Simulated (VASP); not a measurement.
# Ge (Fd-3m) in VASP: further runs, part 2 of 2

VASP 6.6.1. Earlier steps stand in the parts before.

### 5 Single point, RPBE+D3(BJ)

This run uses another cell than the first one, of 21.18 Å³/atom, 0.917 times its volume.

INCAR reads:

```
  PREC = Accurate
  ENCUT = 520
  EDIFF = 1E-7
  ISMEAR = -1
  SIGMA = 0.05
  LREAL = F
  LASPH = T
  NELM = 80
  ALGO = Normal
  ISIF = 2
  LWAVE = F
  LCHARG = T
  GGA = RP
  IVDW = 12
  LELF = T
  LVHAR = T
  NBANDS = 21
```

KPOINTS reads:

```
regular mesh
0
Gamma
  8 8 8
```

POSCAR reads:

```
Ge
1.0
    0.0000000000      2.7668119023      2.7668119023
    2.7668119023      0.0000000000      2.7668119023
    2.7668119023      2.7668119023      0.0000000000
Ge
2
Direct
    0.7500000000      0.7500000000      0.7500000000
    0.5000000000      0.5000000000      0.5000000000
```

Potentials or basis: VASP PAW PBE potentials, release 64 (Ge_d).

Launch:

```
$ cat potpaw_PBE.64/Ge_d/POTCAR > POTCAR
$ mpirun -np 1 vasp_std > vasp.out
```

OUTCAR:

```text
PREC = Accurate
   ENCUT = 520
   EDIFF = 1E-7
   ISMEAR = -1
   LREAL = F
   LASPH = T
   NELM = 80
   ISIF = 2
   GGA = RP
   IVDW = 12
 IVDW          = 12

 ion  position               nearest neighbor table
   1  0.750  0.750  0.750-   2 2.40   2 2.40   2 2.40   2 2.40
   2  0.500  0.500  0.500-   1 2.40   1 2.40   1 2.40   1 2.40

  LATTYP: Found a face centered cubic cell.
 ALAT       =     5.5336238046

  Lattice vectors:

 A1 = (   0.0000000000,   2.7668119023,   2.7668119023)
 A2 = (   2.7668119023,   0.0000000000,   2.7668119023)
 A3 = (   2.7668119023,   2.7668119023,   0.0000000000)

Analysis of symmetry for initial positions (statically):
=====================================================================
 Subroutine PRICEL returns:
 Original cell was already a primitive cell.

 Routine SETGRP: Setting up the symmetry group for a
 face centered cubic supercell.

 Subroutine GETGRP returns: Found 48 space group operations
 (whereof 24 operations were pure point group operations)
 out of a pool of 48 trial point group operations.

The static configuration has the point symmetry T_d .
 The point group associated with its full space group is O_h .

Analysis of symmetry for dynamics (positions and initial velocities):
=====================================================================
 Subroutine PRICEL returns:
 Original cell was already a primitive cell.

 Routine SETGRP: Setting up the symmetry group for a
 face centered cubic supercell.

 Subroutine GETGRP returns: Found 48 space group operations
 (whereof 24 operations were pure point group operations)
 out of a pool of 48 trial point group operations.

The dynamic configuration has the point symmetry T_d .
 The point group associated with its full space group is O_h .

 Subroutine INISYM returns: Found 48 space group operations
[... 110 lines left out ...]
   EMIN   =  10.00;   EMAX   =-10.00  energy-range for DOS
   EFERMI =   0.00;   METHOD = LEGACY
   ISMEAR =    -1;   SIGMA  =   0.05  broadening in eV -4-tet -1-fermi 0-gaus
   EFERMI_NEDOS =   21; number of points for ismear=-14 and -15
   IALGO  =     38    algorithm
   IMIX   =      4    mixing-type and parameters
     AMIX     =   0.40;   BMIX     =  1.00
     AMIX_MAG =   1.60;   BMIX_MAG =  1.00
  volume/ion in A,a.u.               =      21.18       142.93
  Fermi-wavevector in a.u.,A,eV,Ry     =   1.426060  2.694863 27.669459  2.033648
  Thomas-Fermi vector in A             =   2.546378
   LORBIT       =      0    0 simple, 1 ext, 2 COOP (PROOUT), +10 PAW based schemes
   GGA     = RP    functional components
   LHFCALC =     F    Hartree Fock is set to
   AEXX    =    0.0000 exact exchange contribution
   IVDW    =    12    specifies the selected vdW correction
   LEPSILON=     F    determine dielectric tensor
   LRPA    =     F    only Hartree local field effects (RPA)
 non-spin polarized calculation
  energy-cutoff  :      520.00
  volume of cell :       42.36
 maximum number of plane-waves:      1158
 NGX is ok and might be reduce to    30
   NGX = 15   NGY = 15   NGZ = 15

 number of electron      27.9999984 magnetization

 Free energy of the ion-electron system (eV)
  ---------------------------------------------------
  ext. energy  EPLUGINS =         0.00000000
  ---------------------------------------------------
  free energy    TOTEN  =        -8.14785732 eV

  energy without entropy =       -8.14777261  energy(sigma->0) =       -8.14781497

 E-fermi :   5.9988     XC(G=0): -10.0781

 val. band max:        5.7772204747   @ k =   0.0000   0.0000   0.0000
 cond. band min:       6.2555400627   @ k =   0.5000   0.0000   0.0000
 fundamental gap:      0.4783195880
 Fermi energy:         5.9988221463

 k-point     1 :       0.0000    0.0000    0.0000
  band No.  band energies     occupation
      1     -19.1707      2.00000
      2     -19.1707      2.00000
      3     -19.1707      2.00000
      4     -19.1295      2.00000
      5     -19.1295      2.00000
      6     -18.8811      2.00000
[... 565 lines left out ...]
     20      17.0366      0.00000
     21      17.7211      0.00000

 [... further k-points ...]

------------------------ aborting loop because EDIFF is reached ----------------------------------------

 Edisp (eV)   -2.72519

 E8    (eV) :    -1.7304

  FORCE on cell =-STRESS in cart. coord.  units (eV):
  Direction    XX          YY          ZZ          XY          YZ          ZX
  --------------------------------------------------------------------------------------
  -------------------------------------------------------------------------------------
  Total      -0.03500    -0.03500    -0.03500    -0.00000     0.00000    -0.00000
  in kB      -1.32390    -1.32390    -1.32390    -0.00000     0.00000    -0.00000
  external pressure =       -1.32 kB  Pullay stress =        0.00 kB

 VOLUME and BASIS-vectors are now :
 -----------------------------------------------------------------------------
  energy-cutoff  :      520.00
  volume of cell :       42.36
      direct lattice vectors                 reciprocal lattice vectors
     0.000000000  2.766811902  2.766811902    -0.180713405  0.180713405  0.180713405
     2.766811902  0.000000000  2.766811902     0.180713405 -0.180713405  0.180713405
     2.766811902  2.766811902  0.000000000     0.180713405  0.180713405 -0.180713405

 POSITION                                       TOTAL-FORCE (eV/Angst)
 -----------------------------------------------------------------------------------
      4.15022      4.15022      4.15022        -0.000000     -0.000000     -0.000000
      2.76681      2.76681      2.76681         0.000000      0.000000      0.000000
 -----------------------------------------------------------------------------------
    total drift:                                0.000000     -0.000000     -0.000000

  FREE ENERGIE OF THE ION-ELECTRON SYSTEM (eV)
  ---------------------------------------------------
  free  energy   TOTEN  =       -10.8730444098 eV

  energy  without entropy=      -10.8729597003  energy(sigma->0) =      -10.87300206
```

stdout:

```text
POSCAR found type information on POSCAR Ge
 POSCAR found :  1 types and       2 ions
 scaLAPACK will be used
 -----------------------------------------------------------------------------
|                                                                             |
|                                                                             |
|     You enforced a specific xc type in the INCAR file but a different       |
|     I HOPE YOU KNOW WHAT YOU ARE DOING!                                     |
|                                                                             |
 -----------------------------------------------------------------------------

 LDA part: xc-table for (Slater+PW92), standard interpolation
 POSCAR, INCAR and KPOINTS ok, starting setup
 FFT: planning ... GRIDC
 FFT: planning ... GRID_SOFT
 FFT: planning ... GRID
 WAVECAR not read
 entering main loop
```

Wall time 55 s (1 thread of AMD EPYC 7R13, shared host); peak memory 0.15 GiB.

Results:

```
Free energy                : -10.8730 eV
Pressure                   : -0.1 GPa
Band gap on the k mesh     : 0.48 eV, indirect (least direct gap 0.78 eV)
Dispersion energy per atom : -1.363 eV
```

Caveat: the PAW data sets were made with another functional, which shifts forces and pressure a little.

### 6 Summary

| level | cell | k mesh | smearing | gap on the mesh (eV) | pressure (GPa) |
| --- | --- | --- | --- | --- | --- |
| revPBE+D4 | a = 4.027 Å, angles 60.0°, 2 atoms | 8 × 8 × 8 | fermi-dirac 0.05 eV | none | -0.6 |
| RPBE+D3(BJ) | a = 4.053 Å, angles 60.0°, 2 atoms | 8 × 8 × 8 | fermi-dirac 0.05 eV | none | -6.1 |
| PBE | a = 4.001 Å, angles 60.0°, 2 atoms | 5 × 5 × 5 | fermi-dirac 0.04 eV | - | 3.7 |
| RPBE+D3(BJ) | a = 3.913 Å, angles 60.0°, 2 atoms | 8 × 8 × 8 | fermi-dirac 0.05 eV | 0.48 | -0.1 |

Alike in all rows: task single point; potentials or basis VASP PAW PBE potentials, release 64 (Ge_d); no spin polarisation; cutoff (eV) 520.

Caveats: some runs use coarse meshes; the PAW data sets were made with another functional, which shifts forces and pressure a little (some runs); pairwise dispersion overbinds metals, which lowers pressure and volume (some runs).

Absolute energies hang on the potentials; compare differences alone.

### 7 Against experiment

Step 2. Measured gap of Ge: 0.744 eV (indirect; 0 K; “Temperature-dependent photoluminescence in Ge: experiment and theory”, 2020, arxiv:2003.00143). This calculation gives 0.00 eV (-0.74 eV). 3 values of this kind are on record (0.666 to 0.807 eV); this one was drawn at random among those near their median. Spin-orbit coupling on Ge is left out. The value is that of revPBE+D4 on a finite k mesh, which can miss the band edges, without temperature or zero-point motion. Semilocal functionals fall short of measured gaps as a rule.

Step 5. Against the measured gap of Ge, 0.666 eV (indirect; 293 K; “Electronic and optical properties of SixGe1-x-ySny alloys lattice-matched to Ge”, 2021, arxiv:2109.02782), the calculated 0.48 eV is off by -0.19 eV. 2 values of this kind are on record (0.666 to 0.744 eV); this one was drawn at random. Spin-orbit coupling on Ge is left out. The value is that of RPBE+D3(BJ) on a finite k mesh, which can miss the band edges, without temperature or zero-point motion. Semilocal functionals fall short of measured gaps as a rule.
